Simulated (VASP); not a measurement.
# Yb (P6_3/mmc) in VASP: single point with revPBE

Aim: the single point of Yb with revPBE.

Program: VASP 6.6.1. These are calculated values, not measurements. Logs are shortened: lines on timing, memory, paths and dates and some standing lists are left out, and cuts for length are marked.

### 1 The cell of the first run

The structure is hexagonal, space group P6_3/mmc (No. 194). Conventional cell: a = 3.919 Å, b = 3.919 Å, c = 12.835 Å, α = 90.00°, β = 90.00°, γ = 120.00°. Within 5.1 Å of Yb (site symmetry -3m) lie 12 Yb at 3.92 to 3.93 Å. Yb (site symmetry -6m2) has 12 Yb at 3.92 to 3.93 Å within 5.1 Å.

This isn't the form of Yb at room conditions, which is fcc.

### 2 Single point, revPBE (42.68 Å³/atom)

File INCAR:

```
SYSTEM = Yb
ALGO = All ; EDIFF = 1E-6
ENCUT = 690 ; GGA = RE
GGA_COMPAT = .FALSE. ; ISEARCH = 1
ISIF = 2 ; ISMEAR = -1
KPAR = 4 ; LASPH = .TRUE.
LCHARG = .FALSE. ; LMAXMIX = 6
LREAL = .FALSE. ; LWAVE = .FALSE.
NBANDS = 56 ; NELM = 300
PREC = Accurate ; SIGMA = 0.1
```

File KPOINTS:

```
k-points
0
G
  11 11 3
  0 0 0
```

File POSCAR:

```
Yb
1.0
    3.9188674638      0.0000000000      0.0000000000
   -1.9594337319      3.3938387777      0.0000000000
    0.0000000000      0.0000000000     12.8349285300
Yb
4
Direct
    0.0000000000      0.0000000000      0.0000000000
    0.0000000000      0.0000000000      0.5000000000
    0.3333333333      0.6666666667      0.2500000000
    0.6666666667      0.3333333333      0.7500000000
```

Potentials or basis: VASP PAW PBE potentials, release 64 (Yb).

Command:

```sh
$ cat potpaw_PBE.64/Yb/POTCAR > POTCAR
$ mpirun -np 4 vasp_std > vasp.out
```

OUTCAR:

```text
SYSTEM = Yb
   EDIFF = 1E-6
   ENCUT = 690
   GGA = RE
   ISIF = 2
   ISMEAR = -1
   LASPH = .TRUE.
   LREAL = .FALSE.
   NELM = 300
   PREC = Accurate

 ion  position               nearest neighbor table
   1  0.000  0.000  0.000-
   2  0.000  0.000  0.500-
   3  0.333  0.667  0.250-
   4  0.667  0.333  0.750-

  LATTYP: Found a hexagonal cell.
 ALAT       =     3.9188674638
 C/A-ratio  =     3.2751626965

  Lattice vectors:

 A1 = (   3.9188674638,   0.0000000000,   0.0000000000)
 A2 = (  -1.9594337319,   3.3938387777,   0.0000000000)
 A3 = (   0.0000000000,   0.0000000000,  12.8349285300)

Analysis of symmetry for initial positions (statically):
=====================================================================
 Subroutine PRICEL returns:
 Original cell was already a primitive cell.

 Routine SETGRP: Setting up the symmetry group for a
 hexagonal supercell.

 Subroutine GETGRP returns: Found 24 space group operations
 (whereof 12 operations were pure point group operations)
 out of a pool of 24 trial point group operations.

The static configuration has the point symmetry D_3d.
 The point group associated with its full space group is D_6h.

Analysis of symmetry for dynamics (positions and initial velocities):
=====================================================================
 Subroutine PRICEL returns:
 Original cell was already a primitive cell.

 Routine SETGRP: Setting up the symmetry group for a
 hexagonal supercell.

 Subroutine GETGRP returns: Found 24 space group operations
 (whereof 12 operations were pure point group operations)
 out of a pool of 24 trial point group operations.

The dynamic configuration has the point symmetry D_3d.
 The point group associated with its full space group is D_6h.

 Subroutine INISYM returns: Found 24 space group operations
 (whereof 12 operations are pure point group operations),
 and found     1 'primitive' translations

----------------------------------------------------------------------------------------

                                     Primitive cell

  volume of cell :     170.7046

  direct lattice vectors                    reciprocal lattice vectors
     3.918867464  0.000000000  0.000000000     0.255175764  0.147325796  0.000000000
    -1.959433732  3.393838778  0.000000000     0.000000000  0.294651592  0.000000000
     0.000000000  0.000000000 12.834928530     0.000000000  0.000000000  0.077912393

  length of vectors
     3.918867464  3.918867464 12.834928530     0.294651592  0.294651592  0.077912393

  position of ions in fractional coordinates (direct lattice)
     0.000000000  0.000000000  0.000000000
     0.000000000  0.000000000  0.500000000
     0.333333333  0.666666667  0.250000000
     0.666666667  0.333333333  0.750000000

  ion indices of the primitive-cell ions
   primitive index   ion index
                 1           1
                 2           2
                 3           3
                 4           4

----------------------------------------------------------------------------------------

 KPOINTS: k-points

Automatic generation of k-mesh.
 Grid dimensions read from file:
 generate k-points for:   11   11    3

 Generating k-lattice:

  Cartesian coordinates                     Fractional coordinates (reciprocal lattice)
     0.023197797  0.013393254  0.000000000     0.090909091  0.000000000  0.000000000
     0.000000000  0.026786508  0.000000000     0.000000000  0.090909091  0.000000000
     0.000000000  0.000000000  0.025970798     0.000000000  0.000000000  0.333333333

  Length of vectors
     0.026786508  0.026786508  0.025970798

  Shift w.r.t. Gamma in fractional coordinates (k-lattice)
     0.000000000  0.000000000  0.000000000

 Subroutine IBZKPT returns following result:
 ===========================================

 Found     32 irreducible k-points:

 Following reciprocal coordinates:
            Coordinates               Weight
  0.000000  0.000000  0.000000      1.000000
  0.090909 -0.000000  0.000000      6.000000
  0.181818 -0.000000  0.000000      6.000000
  0.272727  0.000000  0.000000      6.000000
  0.363636  0.000000  0.000000      6.000000
  0.454545  0.000000  0.000000      6.000000
[... 16 lines left out ...]
  0.090909  0.090909  0.333333     12.000000
  0.181818  0.090909  0.333333     24.000000
 [... further k-points ...]
   k-points           NKPTS =     32   k-points in BZ     NKDIM =     32   number of bands    NBANDS=     56
   number of dos      NEDOS =    301   number of ions     NIONS =      4
   total plane-waves  NPLWV = 145152
   dimension x,y,z NGX =    36 NGY =   36 NGZ =  112
   dimension x,y,z NGXF=    72 NGYF=   72 NGZF=  224
   ions per type =               4
   NGX,Y,Z   is equivalent  to a cutoff of  15.27, 15.27, 14.51 a.u.
   NGXF,Y,Z  is equivalent  to a cutoff of  30.54, 30.54, 29.01 a.u.
 SYSTEM =  Yb
   PREC   = accura    normal or accurate (medium, high low for compatibility)
   ISTART =      0    job   : 0-new  1-cont  2-samecut
   ICHARG =      2    charge: 1-file 2-atom 10-const
   ISPIN  =      1    spin polarized calculation?
   LNONCOLLINEAR =      F non collinear calculations
   LSORBIT =      F    spin-orbit coupling
   LASPH  =      T    aspherical Exc in radial PAW
   ENCUT  =  690.0 eV  50.71 Ry    7.12 a.u.   8.39  8.39 27.49*2*pi/ulx,y,z
   NELM   =    300;   NELMIN=  2; NELMDL= -5     # of ELM steps
   EDIFF  = 0.1E-05   stopping-criterion for ELM
   LREAL  =      F    real-space projection
   EDIFFG = 0.1E-04   stopping-criterion for IOM
   NSW    =      0    number of steps for IOM
   IBRION =     -1    ionic relax: 0-MD 1-quasi-New 2-CG
   NFREE  =      0    steps in history (QN), initial steepest desc. (CG)
   ISIF   =      2    stress and relaxation
   ISYM   =      2    0-nonsym 1-usesym 2-fastsym
   POTIM  = 0.5000    time-step for ionic-motion
   TEBEG  =    0.0;   TEEND  =   0.0 temperature during run
   PSTRESS=    0.0 pullay stress
   NELECT =      96.0000    total number of electrons
   NUPDOWN=      -1.0000    fix difference up-down
   EMIN   =  10.00;   EMAX   =-10.00  energy-range for DOS
   EFERMI =   0.00;   METHOD = LEGACY
   ISMEAR =    -1;   SIGMA  =   0.10  broadening in eV -4-tet -1-fermi 0-gaus
   EFERMI_NEDOS =   21; number of points for ismear=-14 and -15
   IALGO  =     58    algorithm
   IMIX   =      4    mixing-type and parameters
     AMIX     =   0.40;   BMIX     =  1.00
     AMIX_MAG =   1.60;   BMIX_MAG =  1.00
  volume/ion in A,a.u.               =      42.68       287.99
  Fermi-wavevector in a.u.,A,eV,Ry     =   1.351295  2.553577 24.844213  1.825998
  Thomas-Fermi vector in A             =   2.478729
   LORBIT       =      0    0 simple, 1 ext, 2 COOP (PROOUT), +10 PAW based schemes
   GGA     = RE    functional components
   LHFCALC =     F    Hartree Fock is set to
   AEXX    =    0.0000 exact exchange contribution
   IVDW    =     0    specifies the selected vdW correction
   LEPSILON=     F    determine dielectric tensor
   LRPA    =     F    only Hartree local field effects (RPA)
 non-spin polarized calculation
  energy-cutoff  :      690.00
  volume of cell :      170.70
 maximum number of plane-waves:      7093
 NGX is ok and might be reduce to    36

 number of electron      95.9999999 magnetization

 Free energy of the ion-electron system (eV)
  ---------------------------------------------------
  ext. energy  EPLUGINS =         0.00000000
  ---------------------------------------------------
  free energy    TOTEN  =       -13.36334739 eV

  energy without entropy =      -12.96189702  energy(sigma->0) =      -13.16262221

 E-fermi :   1.1663     XC(G=0):  -8.6201

 val. band max:        1.1628098382   @ k =   0.0909  -0.0000   0.0000
 cond. band min:       1.1799503463   @ k =   0.4545   0.0000   0.0000
 fundamental gap:      0.0171405081
 Fermi energy:         1.1663234517

 k-point     1 :       0.0000    0.0000    0.0000
  band No.  band energies     occupation
      1     -50.8385      2.00000
      2     -50.8367      2.00000
      3     -50.8321      2.00000
      4     -50.8303      2.00000
      5     -23.2682      2.00000
      6     -23.1813      2.00000
[... 48 lines left out ...]
     55       3.8545      0.00000
     56       4.0523      0.00000

 k-point     2 :       0.0909   -0.0000    0.0000
  band No.  band energies     occupation
      1     -50.8381      2.00000
      2     -50.8363      2.00000
      3     -50.8318      2.00000
      4     -50.8300      2.00000
      5     -23.2635      2.00000
      6     -23.1827      2.00000
[... 48 lines left out ...]
     55       3.9032      0.00000
     56       4.0591      0.00000

 k-point     3 :       0.1818   -0.0000    0.0000
  band No.  band energies     occupation
      1     -50.8368      2.00000
      2     -50.8353      2.00000
      3     -50.8308      2.00000
      4     -50.8293      2.00000
      5     -23.2503      2.00000
      6     -23.1911      2.00000
[... 1172 lines left out ...]
 k-point    23 :       0.0909    0.0909    0.3333
  band No.  band energies     occupation
      1     -50.8369      2.00000
      2     -50.8361      2.00000
      3     -50.8306      2.00000
      4     -50.8299      2.00000
      5     -23.2452      2.00000
      6     -23.2199      2.00000
[... 48 lines left out ...]
     55       3.8900      0.00000
     56       4.0861      0.00000

 k-point    24 :       0.1818    0.0909    0.3333
  band No.  band energies     occupation
      1     -50.8354      2.00000
      2     -50.8348      2.00000
      3     -50.8296      2.00000
      4     -50.8290      2.00000
      5     -23.2337      2.00000
      6     -23.2206      2.00000
[... 48 lines left out ...]
     55       3.5932      0.00000
     56       4.0819      0.00000

 [... further k-points ...]

------------------------ aborting loop because EDIFF is reached ----------------------------------------

  FORCE on cell =-STRESS in cart. coord.  units (eV):
  Direction    XX          YY          ZZ          XY          YZ          ZX
  --------------------------------------------------------------------------------------
  -------------------------------------------------------------------------------------
  Total       -1.9119479     -1.9119479     -1.8251915      0.0000000      0.0000000     -0.0000000
  in kB      -17.9449146    -17.9449146    -17.1306478      0.0000000      0.0000000     -0.0000000
  external PRESSURE =     -17.6734923 kB  Pullay stress =       0.0000000 kB

 VOLUME and BASIS-vectors are now :
 -----------------------------------------------------------------------------
  energy-cutoff  :      690.00
  volume of cell :      170.70
      direct lattice vectors                 reciprocal lattice vectors
     3.918867464  0.000000000  0.000000000     0.255175764  0.147325796  0.000000000
    -1.959433732  3.393838778  0.000000000     0.000000000  0.294651592  0.000000000
     0.000000000  0.000000000 12.834928530     0.000000000  0.000000000  0.077912393

 POSITION                                       TOTAL-FORCE (eV/Angst)
 -----------------------------------------------------------------------------------
      0.00000      0.00000      0.00000        -0.000000      0.000000     -0.000000
      0.00000      0.00000      6.41746        -0.000000      0.000000     -0.000000
     -0.00000      2.26256      3.20873         0.000000      0.000000      0.000000
      1.95943      1.13128      9.62620        -0.000000     -0.000000     -0.000000
 -----------------------------------------------------------------------------------
    total drift:                               -0.000000      0.000000      0.000000

  FREE ENERGIE OF THE ION-ELECTRON SYSTEM (eV)
  ---------------------------------------------------
  free  energy   TOTEN  =       -13.3633473935 eV

  energy  without entropy=      -12.9618648058  energy(sigma->0) =      -13.16260610
```

Run time: 26 min. Hardware: 4 MPI ranks of Intel Xeon Platinum 8488C (Sapphire Rapids), shared host; peak memory 1 GiB.

Results:

| Property | Result |
| --- | --- |
| Free energy | -13.3633 eV |
| Pressure | -1.8 GPa |
| Band gap on the k mesh | zero (bands 48 and 49 overlap by 0.13 eV) |

Stress tensor (GPa, compression positive):
```
-1.79  0.00  0.00
 0.00 -1.79  0.00
 0.00  0.00 -1.71
```

Levels at points of the mesh, in eV from the Fermi level:
```
           k point  band 44  band 45  band 46  band 47  band 48  band 49  band 50  band 51  band 52  band 53
(0.00, 0.00, 0.00)    -0.45    -0.45    -0.45    -0.45    -0.45     0.01     1.45     1.46     2.56     2.58
```

Caveat: the PAW data sets were made with another functional, which shifts forces and pressure a little; spin-orbit coupling is left out, which moves the levels of the heavy elements. Spin polarisation is off, so any magnetic state and its effect on volume and gap are missing.
